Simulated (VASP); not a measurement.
# TaS2 (v_r1.b) in VASP: single point with PBEsol+D3(BJ)

Aim: the single point of TaS2 (v_r1.b) with PBEsol+D3(BJ).

Program: VASP 6.6.1. These are calculated values, not measurements. Logs are shortened: lines on timing, memory, paths and dates and some standing lists are left out, and cuts for length are marked.

**1. The cell of the first run**

The cell holds a slab with vacuum, 3 atoms: a = 3.257 Å, b = 3.257 Å, c = 24.680 Å, α = 90.00°, β = 90.00°, γ = 120.00°.

**2. Single point, PBEsol+D3(BJ)**

Input file INCAR:

```
SYSTEM = TaS2
ALGO     = Normal         ! electronic algorithm
DIPOL    = 0.5 0.5 0.623
EDIFF    = 1E-6           ! SCF threshold, eV
ENCUT    = 400            ! plane-wave cutoff, eV
GGA      = PS             ! functional
GGA_COMPAT= .False.      
IDIPOL   = 3            
ISIF     = 2              ! what is computed and relaxed
ISMEAR   = 0              ! smearing method
IVDW     = 12             ! dispersion correction
LASPH    = .True.         ! aspherical terms in the spheres
LCHARG   = .False.        ! write CHGCAR
LDIPOL   = .True.       
LREAL    = .False.        ! projectors in reciprocal space
LWAVE    = .False.        ! write WAVECAR
NBANDS   = 18             ! bands
NELM     = 120            ! most SCF steps
NELMDL   = -8           
PREC     = Accurate       ! precision mode
SIGMA    = 0.04           ! smearing width, eV
```

Input file KPOINTS:

```
k-points
0
Gamma
  12 12 1
  0 0 0
```

Input file POSCAR:

```
TaS2
1.0
    3.2573324220      0.0000000000      0.0000000000
   -1.6286662110      2.8209326260      0.0000000000
    0.0000000000      0.0000000000     24.6800000000
S Ta
2 1
Direct
    0.3333333333      0.6666666667      0.5591364679
    0.3333333333      0.6666666667      0.6861160750
    0.0000000000      0.0000000000      0.6223976298
```

Potentials or basis: VASP PAW PBE potentials, release 64 (S, Ta_pv).

Run with:

```
$ cat potpaw_PBE.64/S/POTCAR potpaw_PBE.64/Ta_pv/POTCAR > POTCAR
$ mpirun -np 1 vasp_std > vasp.out
```

OUTCAR:

```text
SYSTEM = TaS2
   EDIFF = 1E-6
   ENCUT = 400
   GGA = PS
   ISIF = 2
   ISMEAR = 0
   IVDW = 12
   LASPH = .True.
   LREAL = .False.
   NELM = 120
   NELMDL = -8
   PREC = Accurate
 IVDW          = 12

 ion  position               nearest neighbor table
   1  0.333  0.667  0.559-   3 2.44   3 2.44   3 2.44
   2  0.333  0.667  0.686-   3 2.45   3 2.45   3 2.45
   3  0.000  0.000  0.622-   1 2.44   1 2.44   1 2.44   2 2.45   2 2.45   2 2.45

  LATTYP: Found a hexagonal cell.
 ALAT       =     3.2573324220
 C/A-ratio  =     7.5767520175

  Lattice vectors:

 A1 = (   3.2573324220,   0.0000000000,   0.0000000000)
 A2 = (  -1.6286662110,   2.8209326260,   0.0000000000)
 A3 = (   0.0000000000,   0.0000000000,  24.6800000000)

Analysis of symmetry for initial positions (statically):
=====================================================================
 Subroutine PRICEL returns:
 Original cell was already a primitive cell.

 Routine SETGRP: Setting up the symmetry group for a
 hexagonal supercell.

 Subroutine GETGRP returns: Found  6 space group operations
 (whereof  6 operations were pure point group operations)
 out of a pool of 24 trial point group operations.

The static configuration has the point symmetry C_3v.

Analysis of symmetry for dynamics (positions and initial velocities):
=====================================================================
 Subroutine PRICEL returns:
 Original cell was already a primitive cell.

 Routine SETGRP: Setting up the symmetry group for a
 hexagonal supercell.

 Subroutine GETGRP returns: Found  6 space group operations
 (whereof  6 operations were pure point group operations)
 out of a pool of 24 trial point group operations.

The dynamic configuration has the point symmetry C_3v.

 Subroutine INISYM returns: Found  6 space group operations
 (whereof  6 operations are pure point group operations),
 and found     1 'primitive' translations

----------------------------------------------------------------------------------------

                                     Primitive cell

  volume of cell :     226.7775

  direct lattice vectors                    reciprocal lattice vectors
     3.257332422  0.000000000  0.000000000     0.306999677  0.177246346  0.000000000
    -1.628666211  2.820932626  0.000000000     0.000000000  0.354492692  0.000000000
     0.000000000  0.000000000 24.680000000     0.000000000  0.000000000  0.040518639

  length of vectors
     3.257332422  3.257332422 24.680000000     0.354492692  0.354492692  0.040518639

  position of ions in fractional coordinates (direct lattice)
     0.333333333  0.666666667  0.559136468
     0.333333333  0.666666667  0.686116075
     0.000000000  0.000000000  0.622397630

  ion indices of the primitive-cell ions
   primitive index   ion index
                 1           1
                 2           2
                 3           3

----------------------------------------------------------------------------------------

 KPOINTS: k-points

Automatic generation of k-mesh.
 Grid dimensions read from file:
 generate k-points for:   12   12    1

 Generating k-lattice:

  Cartesian coordinates                     Fractional coordinates (reciprocal lattice)
     0.025583306  0.014770529  0.000000000     0.083333333  0.000000000  0.000000000
     0.000000000  0.029541058  0.000000000     0.000000000  0.083333333  0.000000000
     0.000000000  0.000000000  0.040518639     0.000000000  0.000000000  1.000000000

  Length of vectors
     0.029541058  0.029541058  0.040518639

  Shift w.r.t. Gamma in fractional coordinates (k-lattice)
     0.000000000  0.000000000  0.000000000

 Subroutine IBZKPT returns following result:
 ===========================================

 Found     19 irreducible k-points:

 Following reciprocal coordinates:
            Coordinates               Weight
  0.000000  0.000000  0.000000      1.000000
  0.083333 -0.000000  0.000000      6.000000
  0.166667 -0.000000  0.000000      6.000000
  0.250000 -0.000000  0.000000      6.000000
  0.333333  0.000000  0.000000      6.000000
  0.416667  0.000000  0.000000      6.000000
[... 11 lines left out ...]
  0.333333  0.250000  0.000000     12.000000
  0.333333  0.333333  0.000000      2.000000
   k-points           NKPTS =     19   k-points in BZ     NKDIM =     19   number of bands    NBANDS=     18
   number of dos      NEDOS =    301   number of ions     NIONS =      3
   total plane-waves  NPLWV =  93312
   dimension x,y,z NGX =    24 NGY =   24 NGZ =  162
   dimension x,y,z NGXF=    48 NGYF=   48 NGZF=  324
   ions per type =               2   1
   NGX,Y,Z   is equivalent  to a cutoff of  12.25, 12.25, 10.91 a.u.
   NGXF,Y,Z  is equivalent  to a cutoff of  24.50, 24.50, 21.82 a.u.
 SYSTEM =  TaS2
   PREC   = accura    normal or accurate (medium, high low for compatibility)
   ISTART =      0    job   : 0-new  1-cont  2-samecut
   ICHARG =      2    charge: 1-file 2-atom 10-const
   ISPIN  =      1    spin polarized calculation?
   LNONCOLLINEAR =      F non collinear calculations
   LSORBIT =      F    spin-orbit coupling
   LASPH  =      T    aspherical Exc in radial PAW
   ENCUT  =  400.0 eV  29.40 Ry    5.42 a.u.   5.31  5.31 40.25*2*pi/ulx,y,z
   NELM   =    120;   NELMIN=  2; NELMDL= -8     # of ELM steps
   EDIFF  = 0.1E-05   stopping-criterion for ELM
   LREAL  =      F    real-space projection
   EDIFFG = 0.1E-04   stopping-criterion for IOM
   NSW    =      0    number of steps for IOM
   IBRION =     -1    ionic relax: 0-MD 1-quasi-New 2-CG
   NFREE  =      0    steps in history (QN), initial steepest desc. (CG)
   ISIF   =      2    stress and relaxation
   ISYM   =      2    0-nonsym 1-usesym 2-fastsym
   POTIM  = 0.5000    time-step for ionic-motion
   TEBEG  =    0.0;   TEEND  =   0.0 temperature during run
   PSTRESS=    0.0 pullay stress
   NELECT =      23.0000    total number of electrons
   NUPDOWN=      -1.0000    fix difference up-down
   EMIN   =  10.00;   EMAX   =-10.00  energy-range for DOS
   EFERMI =   0.00;   METHOD = LEGACY
   ISMEAR =     0;   SIGMA  =   0.04  broadening in eV -4-tet -1-fermi 0-gaus
   EFERMI_NEDOS =   21; number of points for ismear=-14 and -15
   IALGO  =     38    algorithm
   IMIX   =      4    mixing-type and parameters
     AMIX     =   0.40;   BMIX     =  1.00
     AMIX_MAG =   1.60;   BMIX_MAG =  1.00
  volume/ion in A,a.u.               =      75.59       510.12
  Fermi-wavevector in a.u.,A,eV,Ry     =   0.763456  1.442723  7.930365  0.582865
  Thomas-Fermi vector in A             =   1.863142
   LORBIT       =      0    0 simple, 1 ext, 2 COOP (PROOUT), +10 PAW based schemes
   GGA     = PS    functional components
   LHFCALC =     F    Hartree Fock is set to
   AEXX    =    0.0000 exact exchange contribution
   IVDW    =    12    specifies the selected vdW correction
   LEPSILON=     F    determine dielectric tensor
   LRPA    =     F    only Hartree local field effects (RPA)
 non-spin polarized calculation
 Gauss-broadening in eV      SIGMA  =   0.04
  energy-cutoff  :      400.00
  volume of cell :      226.78
 maximum number of plane-waves:      4156
 NGX is ok and might be reduce to    24
   NGX = 11   NGY = 11   NGZ = 81

 dipolmoment           0.000000      0.000000     -0.000001 electrons x Angstroem

 number of electron      23.0000000 magnetization

 dipolmoment           0.000000      0.000000      0.001377 electrons x Angstroem

 Free energy of the ion-electron system (eV)
  ---------------------------------------------------
  ext. energy  EPLUGINS =         0.00000000
  ---------------------------------------------------
  free energy    TOTEN  =       -24.58001387 eV

  energy without entropy =      -24.57855546  energy(sigma->0) =      -24.57928467

 E-fermi :  -3.2751     XC(G=0):  -3.0501

 val. band max:       -3.2838593057   @ k =   0.2500  -0.0000   0.0000
 cond. band min:      -3.1672539354   @ k =   0.3333   0.1667   0.0000
 fundamental gap:      0.1166053703
 Fermi energy:        -3.2751351517

 k-point     1 :       0.0000    0.0000    0.0000
  band No.  band energies     occupation
      1     -37.5566      2.00000
      2     -37.3866      2.00000
      3     -37.3866      2.00000
      4     -17.4328      2.00000
      5     -15.7942      2.00000
      6      -9.0367      2.00000
[... 10 lines left out ...]
     17       1.7376      0.00000
     18       2.4378      0.00000

 k-point     2 :       0.0833   -0.0000    0.0000
  band No.  band energies     occupation
      1     -37.5515      2.00000
      2     -37.4133      2.00000
      3     -37.3926      2.00000
      4     -17.3235      2.00000
      5     -15.7607      2.00000
      6      -8.9057      2.00000
[... 10 lines left out ...]
     17       2.1790      0.00000
     18       2.5732      0.00000

 k-point     3 :       0.1667   -0.0000    0.0000
  band No.  band energies     occupation
      1     -37.5376      2.00000
      2     -37.4856      2.00000
      3     -37.4091      2.00000
      4     -17.0143      2.00000
      5     -15.6661      2.00000
      6      -8.5512      2.00000
[... 10 lines left out ...]
     17       2.8195      0.00000
     18       2.9582      0.00000

 k-point     4 :       0.2500   -0.0000    0.0000
  band No.  band energies     occupation
      1     -37.5827      2.00000
      2     -37.5186      2.00000
      3     -37.4315      2.00000
      4     -16.5601      2.00000
      5     -15.5279      2.00000
      6      -8.1856      2.00000
[... 10 lines left out ...]
     17       3.3795      0.00000
     18       3.5500      0.00000

 k-point     5 :       0.3333    0.0000    0.0000
  band No.  band energies     occupation
      1     -37.6780      2.00000
      2     -37.4995      2.00000
      3     -37.4538      2.00000
      4     -16.0553      2.00000
      5     -15.3774      2.00000
      6      -8.4854      2.00000
[... 10 lines left out ...]
     17       3.6604      0.00000
     18       4.2178      0.00000

 k-point     6 :       0.4167    0.0000    0.0000
  band No.  band energies     occupation
      1     -37.7467      2.00000
      2     -37.4854      2.00000
      3     -37.4701      2.00000
      4     -15.6388      2.00000
      5     -15.2574      2.00000
      6      -8.9712      2.00000
[... 202 lines left out ...]
 k-point    16 :       0.4167    0.1667    0.0000
  band No.  band energies     occupation
      1     -37.7404      2.00000
      2     -37.5365      2.00000
      3     -37.4759      2.00000
      4     -15.3436      2.00000
      5     -15.1480      2.00000
      6      -8.7668      2.00000
[... 10 lines left out ...]
     17       2.9402      0.00000
     18       5.6487      0.00000

 k-point    17 :       0.2500    0.2500    0.0000
  band No.  band energies     occupation
      1     -37.7012      2.00000
      2     -37.5495      2.00000
      3     -37.4803      2.00000
      4     -15.4942      2.00000
      5     -15.1876      2.00000
      6      -8.3985      2.00000
[... 10 lines left out ...]
     17       4.0723      0.00000
     18       5.0346      0.00000

 k-point    18 :       0.3333    0.2500    0.0000
  band No.  band energies     occupation
      1     -37.7059      2.00000
      2     -37.5879      2.00000
      3     -37.4733      2.00000
      4     -15.2690      2.00000
      5     -15.1094      2.00000
      6      -8.3593      2.00000
[... 10 lines left out ...]
     17       3.6184      0.00000
     18       4.8803      0.00000

 k-point    19 :       0.3333    0.3333    0.0000
  band No.  band energies     occupation
      1     -37.6771      2.00000
      2     -37.6328      2.00000
      3     -37.4708      2.00000
      4     -15.1877      2.00000
      5     -15.0752      2.00000
      6      -8.4003      2.00000
[... 10 lines left out ...]
     17       3.9175      0.00000
     18       4.2619      0.00000

------------------------ aborting loop because EDIFF is reached ----------------------------------------

 vacuum level on the upper side and lower side of the slab       (xc-potential included)         0.005        -0.021

 Edisp (eV)   -0.72407

 E8    (eV) :    -0.4930

  FORCE on cell =-STRESS in cart. coord.  units (eV):
  Direction    XX          YY          ZZ          XY          YZ          ZX
  --------------------------------------------------------------------------------------
  -------------------------------------------------------------------------------------
  Total       0.56329     0.56329     0.08800     0.00000    -0.00000     0.00000
  in kB       3.97962     3.97962     0.62169     0.00000    -0.00000     0.00000
  external pressure =        2.86 kB  Pullay stress =        0.00 kB

 VOLUME and BASIS-vectors are now :
 -----------------------------------------------------------------------------
  energy-cutoff  :      400.00
  volume of cell :      226.78
      direct lattice vectors                 reciprocal lattice vectors
     3.257332422  0.000000000  0.000000000     0.306999677  0.177246346  0.000000000
    -1.628666211  2.820932626  0.000000000     0.000000000  0.354492692  0.000000000
     0.000000000  0.000000000 24.680000000     0.000000000  0.000000000  0.040518639

 POSITION                                       TOTAL-FORCE (eV/Angst)
 -----------------------------------------------------------------------------------
     -0.00000      1.88062     13.79949         0.000000      0.000000     -0.107871
     -0.00000      1.88062     16.93334        -0.000000      0.000000     -0.034090
      0.00000      0.00000     15.36077        -0.000000      0.000000      0.141961
 -----------------------------------------------------------------------------------
    total drift:                                0.000000     -0.000000     -0.000281

  FREE ENERGIE OF THE ION-ELECTRON SYSTEM (eV)
  ---------------------------------------------------
  free  energy   TOTEN  =       -25.3040827102 eV

  energy  without entropy=      -25.3026243075  energy(sigma->0) =      -25.30335351

 vacuum level on the upper side and lower side of the slab         2.649         2.634
```

Run time: 45 s. Hardware: 1 thread of Intel Xeon 6975P-C (Granite Rapids), shared host; peak memory 0.3 GiB.

What came out:

```yaml
Free_energy: -25.3041 eV
Largest_force: 0.142 eV/Å
Dispersion_energy_per_atom: -0.241 eV
```

Forces in eV/Å, atoms in the order of the input:
```
S    0.000  0.000 -0.108
S    0.000  0.000 -0.034
Ta   0.000  0.000  0.142
```

Caveat: the PAW data sets were made with another functional, which shifts forces and pressure a little; spin-orbit coupling is left out, which moves the levels of the heavy elements.
